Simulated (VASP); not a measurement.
# Ho2BN3 (P6/mmm) in VASP: a series of runs, part 3 of 3

VASP 6.6.1. Earlier steps stand in the parts before.

**5. Single point, PBE**

This run uses another cell than the first one.

The input, INCAR:

```
SYSTEM = Ho2BN3
PREC = Accurate ; ENCUT = 600
EDIFF = 1E-6 ; ISMEAR = 0
SIGMA = 0.1 ; LREAL = .FALSE.
LASPH = .TRUE. ; NELM = 200
ALGO = Normal ; ISIF = 2
LWAVE = .FALSE. ; LCHARG = .FALSE.
GGA = PE ; NBANDS = 27
GGA_COMPAT = .FALSE. ; LMAXMIX = 6
```

The input, KPOINTS:

```
regular mesh
0
G
  6 6 6
  0 0 0
```

The input, POSCAR:

```
Ho2BN3
1.0
    7.2057305290      0.0000000000      0.0000000000
   -3.6028652645      6.2403456909      0.0000000000
    0.0000000000      0.0000000000      6.2778497140
Ho B N
2 1 3
Direct
    0.3333333333      0.6666666667      0.0000000000
    0.6666666667      0.3333333333      0.0000000000
    0.0000000000      0.0000000000      0.0000000000
    0.5000000000      0.0000000000      0.0000000000
    0.0000000000      0.5000000000      0.0000000000
    0.5000000000      0.5000000000      0.0000000000
```

Potentials or basis: VASP PAW PBE potentials, release 64 (Ho_3, B, N), 4f in core.

Started as:

```sh
cat potpaw_PBE.64/Ho_3/POTCAR potpaw_PBE.64/B/POTCAR potpaw_PBE.64/N/POTCAR > POTCAR
mpirun -np 1 vasp_std > vasp.out
```

OUTCAR:

```text
SYSTEM = Ho2BN3
   PREC = Accurate
   ENCUT = 600
   EDIFF = 1E-6
   ISMEAR = 0
   LREAL = .FALSE.
   LASPH = .TRUE.
   NELM = 200
   ISIF = 2
   GGA = PE

 ion  position               nearest neighbor table
   1  0.333  0.667  0.000-   4 2.08   5 2.08   6 2.08
   2  0.667  0.333  0.000-   4 2.08   5 2.08   6 2.08
   3  0.000  0.000  0.000-
   4  0.500  0.000  0.000-   1 2.08   2 2.08
   5  0.000  0.500  0.000-   1 2.08   2 2.08
   6  0.500  0.500  0.000-   1 2.08   2 2.08

[... 927 lines left out ...]
  -------------------------------------------------------------------------------------
  Total        0.9356214      0.9356214     -0.0384873      0.0000000     -0.0000000      0.0000000
  in kB        5.3102279      5.3102279     -0.2184394      0.0000000     -0.0000000      0.0000000
  external PRESSURE =       3.4673388 kB  Pullay stress =       0.0000000 kB

 VOLUME and BASIS-vectors are now :
 -----------------------------------------------------------------------------
  energy-cutoff  :      600.00
  volume of cell :      282.29
      direct lattice vectors                 reciprocal lattice vectors
     7.205730529  0.000000000  0.000000000     0.138778434  0.080123766  0.000000000
    -3.602865265  6.240345691  0.000000000     0.000000000  0.160247533  0.000000000
     0.000000000  0.000000000  6.277849714     0.000000000  0.000000000  0.159290210

 POSITION                                       TOTAL-FORCE (eV/Angst)
 -----------------------------------------------------------------------------------
     -0.00000      4.16023      0.00000         0.000000      0.000000      0.000000
      3.60287      2.08012      0.00000         0.000000      0.000000     -0.000000
      0.00000      0.00000      0.00000        -0.000000      0.000000      0.000000
      3.60287      0.00000      0.00000        -0.000000      0.000000      0.000000
     -1.80143      3.12017      0.00000        -0.000000      0.000000      0.000000
      1.80143      3.12017      0.00000        -0.000000      0.000000      0.000000
 -----------------------------------------------------------------------------------
    total drift:                                0.000000      0.000000     -0.000000

  FREE ENERGIE OF THE ION-ELECTRON SYSTEM (eV)
  ---------------------------------------------------
  free  energy   TOTEN  =       -32.2190684492 eV

  energy  without entropy=      -32.1950849811  energy(sigma->0) =      -32.20707672
```

stdout:

```text
POSCAR found type information on POSCAR HoB N
 POSCAR found :  3 types and       6 ions
 scaLAPACK will be used
 LDA part: xc-table for (Slater+PW92), standard interpolation
 POSCAR, INCAR and KPOINTS ok, starting setup
 FFT: planning ... GRIDC
 FFT: planning ... GRID_SOFT
 FFT: planning ... GRID
 WAVECAR not read
 entering main loop
```

Run time: 6.3 min. Hardware: 1 thread of Intel Xeon Platinum 8259CL at 2.50GHz (Skylake/Cascade Lake), shared host; peak memory 0.59 GiB.

What came out:

| Property | Result |
| --- | --- |
| Free energy | -32.2191 eV |
| Pressure | 0.3 GPa |
| Band gap on the k mesh | zero (bands 18 and 19 overlap by 0.39 eV) |

Stress tensor (GPa, compression positive):
```
 0.53  0.00  0.00
 0.00  0.53  0.00
 0.00  0.00 -0.02
```

Levels at points of the mesh, in eV from the Fermi level:
```tsv
k point	band 15	band 16	band 17	band 18	band 19	band 20	band 21	band 22
(0.00, 0.00, 0.00)	-0.94	-0.35	0.06	0.06	0.12	0.75	1.53	1.53
(0.50, 0.00, 0.00)	-0.95	-0.78	-0.52	-0.51	0.32	0.61	0.64	1.22
(0.00, 0.00, 0.50)	-0.98	-0.52	0.07	0.07	0.12	0.67	1.53	1.53
(0.50, 0.00, 0.50)	-0.99	-0.85	-0.60	-0.51	0.32	0.53	0.65	1.23
```

Caveat: spin-orbit coupling is left out, which moves the levels of the heavy elements; the 4f electrons are frozen in the core, so they carry no moment and show no levels; the run has no spin polarisation. With open d or f shells a metallic result of PBE can be an artefact of self-interaction; +U or a hybrid may open a gap.

**6. Single point, PBE**

This run uses another cell than the first one.

The input, INCAR:

```
SYSTEM = Ho2BN3
  PREC = Accurate
  ENCUT = 600
  EDIFF = 1E-6
  ISMEAR = 0
  SIGMA = 0.1
  LREAL = .FALSE.
  LASPH = .TRUE.
  NELM = 200
  ALGO = Normal
  ISIF = 2
  LWAVE = .FALSE.
  LCHARG = .FALSE.
  GGA = PE
  NBANDS = 27
  GGA_COMPAT = .FALSE.
  LMAXMIX = 6
```

The input, KPOINTS:

```
regular mesh
0
G
  6 6 8
  0 0 0
```

POSCAR is that of step 5.

Potentials or basis: VASP PAW PBE potentials, release 64 (Ho_3, B, N), 4f in core.

Started as:

```sh
cat potpaw_PBE.64/Ho_3/POTCAR potpaw_PBE.64/B/POTCAR potpaw_PBE.64/N/POTCAR > POTCAR
mpirun -np 1 vasp_std > vasp.out
```

It took 8.4 min on 1 thread of Intel Xeon Platinum 8259CL at 2.50GHz (Skylake/Cascade Lake), shared host; peak memory 0.64 GiB.

It converged, with:

| Quantity | Value |
| --- | --- |
| Free energy | -32.2190 eV |
| Pressure | 0.3 GPa |
| Band gap on the k mesh | zero (bands 18 and 19 overlap by 0.39 eV) |

Stress tensor (GPa, compression positive):
```
 0.51  0.00  0.00
 0.00  0.51  0.00
 0.00  0.00 -0.03
```

Levels at points of the mesh, in eV from the Fermi level:
```tsv
k point	band 16	band 17	band 18	band 19	band 20	band 21
(0.00, 0.00, 0.00)	-0.35	0.06	0.06	0.12	0.75	1.53
(0.50, 0.00, 0.00)	-0.78	-0.52	-0.51	0.32	0.61	0.64
(0.00, 0.00, 0.50)	-0.52	0.07	0.07	0.12	0.67	1.53
(0.50, 0.00, 0.50)	-0.85	-0.60	-0.51	0.32	0.53	0.65
```

Caveat: spin-orbit coupling is left out, which moves the levels of the heavy elements; the 4f electrons are frozen in the core, so they carry no moment and show no levels; the run has no spin polarisation. Spin polarisation is off, so any magnetic state and its effect on volume and gap are missing.

**7. Relaxation of cell and atoms, PBE**

This run uses another cell than the first one.

The input, INCAR:

```
SYSTEM = Ho2BN3
  PREC = Accurate
  ENCUT = 600
  EDIFF = 1E-7
  ISMEAR = 0
  SIGMA = 0.1
  LREAL = .False.
  LASPH = .True.
  NELM = 200
  ALGO = Normal
  ISIF = 3
  LWAVE = .False.
  LCHARG = .False.
  GGA = PE
  IBRION = 2
  NSW = 100
  EDIFFG = -0.01
  GGA_COMPAT = .False.
  NELMIN = 4
  LMAXMIX = 6
```

The input, KPOINTS:

```
Automatic mesh
0
Gamma
  6 6 6
  0 0 0
```

POSCAR is that of step 6.

Started as:

```sh
cat potpaw_PBE.64/Ho_3/POTCAR potpaw_PBE.64/B/POTCAR potpaw_PBE.64/N/POTCAR > POTCAR
mpirun -np 1 vasp_std > vasp.out
```

Wall time 27 min (1 thread of AMD EPYC 7R43 (Zen 3), shared host); peak memory 0.52 GiB.

The run converged. Its results:

* Free energy: -32.2231 eV
* Relaxed cell: a = 7.238 Å, b = 7.238 Å, c = 6.276 Å, α = 90.00°, β = 90.00°, γ = 120.00°
* Space group after relaxing (to 0.1 Å): P6/mmm (No. 191)
* Energy gained by relaxing: 0.7 meV/atom
* Ionic steps: 3
* Pressure after relaxing: 0.0 GPa
* Band gap on the k mesh: zero (bands 18 and 19 overlap by 0.37 eV)

The path:
| step | energy change (eV) | largest force (eV/Å) | pressure (GPa) | volume (Å³) |
| --- | --- | --- | --- | --- |
| 1 | 0.0000 | 0.0000 | 0.34 | 282.29 |
| 2 | -0.0024 | 0.0000 | -0.22 | 286.42 |
| 3 | -0.0041 | 0.0000 | 0.00 | 284.77 |

Final structure:
```cif
data_structure
_symmetry_space_group_name_H-M 'P 1'
_symmetry_Int_Tables_number 1
_cell_length_a 7.2381
_cell_length_b 7.2381
_cell_length_c 6.2764
_cell_angle_alpha 90.000
_cell_angle_beta 90.000
_cell_angle_gamma 120.000
_cell_volume 284.77
loop_
_atom_site_label
_atom_site_type_symbol
_atom_site_fract_x
_atom_site_fract_y
_atom_site_fract_z
_atom_site_occupancy
Ho1 Ho 0.33333 0.66667 0.00000 1
Ho2 Ho 0.66667 0.33333 0.00000 1
B1 B 0.00000 0.00000 0.00000 1
N1 N 0.50000 0.00000 0.00000 1
N2 N 0.00000 0.50000 0.00000 1
N3 N 0.50000 0.50000 0.00000 1
```

Levels at points of the mesh, in eV from the Fermi level:
```csv
k point,band 14,band 15,band 16,band 17,band 18,band 19,band 20,band 21,band 22
"(0.00, 0.00, 0.00)",-0.89,-0.89,-0.32,0.05,0.05,0.14,0.75,1.51,1.51
"(0.50, 0.00, 0.00)",-1.06,-0.91,-0.74,-0.51,-0.47,0.31,0.61,0.65,1.22
"(0.00, 0.00, 0.50)",-0.93,-0.93,-0.49,0.06,0.06,0.14,0.67,1.51,1.51
"(0.50, 0.00, 0.50)",-1.06,-0.95,-0.81,-0.57,-0.51,0.31,0.54,0.65,1.22
```

Caveat: spin-orbit coupling is left out, which moves the levels of the heavy elements; the 4f electrons are frozen in the core, so they carry no moment and show no levels; the run has no spin polarisation. With open d or f shells a metallic result of PBE can be an artefact of self-interaction; +U or a hybrid may open a gap.

**8. The runs side by side**

```csv
task,cell,k mesh,gap on the mesh (eV),pressure (GPa),relaxed volume (Å³/atom)
single point,"a = 5.367, b = 5.367, c = 4.239 Å, angles 90.0, 90.0, 120.0°, 6 atoms",6 × 6 × 4,none,152.2,-
single point,"a = 7.212, b = 7.212, c = 5.297 Å, angles 90.0, 90.0, 120.0°, 6 atoms",6 × 6 × 4,none,0.3,-
relaxation of cell and atoms,"relaxed from a = 5.367, b = 5.367, c = 4.239 Å, angles 90.0, 90.0, 120.0°, 6 atoms",6 × 6 × 4,none,0.1,33.70
single point,"a = 7.206, b = 7.206, c = 6.278 Å, angles 90.0, 90.0, 120.0°, 6 atoms",6 × 6 × 6,none,0.3,-
single point,"a = 7.206, b = 7.206, c = 6.278 Å, angles 90.0, 90.0, 120.0°, 6 atoms",6 × 6 × 8,none,0.3,-
relaxation of cell and atoms,"relaxed from a = 7.206, b = 7.206, c = 6.278 Å, angles 90.0, 90.0, 120.0°, 6 atoms",6 × 6 × 6,none,0.0,47.46
```

Alike in all rows: level PBE; potentials or basis VASP PAW PBE potentials, release 64 (Ho_3, B, N), 4f in core; no spin polarisation; cutoff (eV) 600; smearing gaussian 0.1 eV.

Caveats: some runs use coarse meshes; spin-orbit coupling is left out, which moves the levels of the heavy elements; the 4f electrons are frozen in the core, so they carry no moment and show no levels; the run has no spin polarisation; the volume moved by over 15 % at a fixed basis, so the end points are rough (at least some runs).

Total energies depend on the potentials used, so only differences within one code and one set of settings carry meaning.
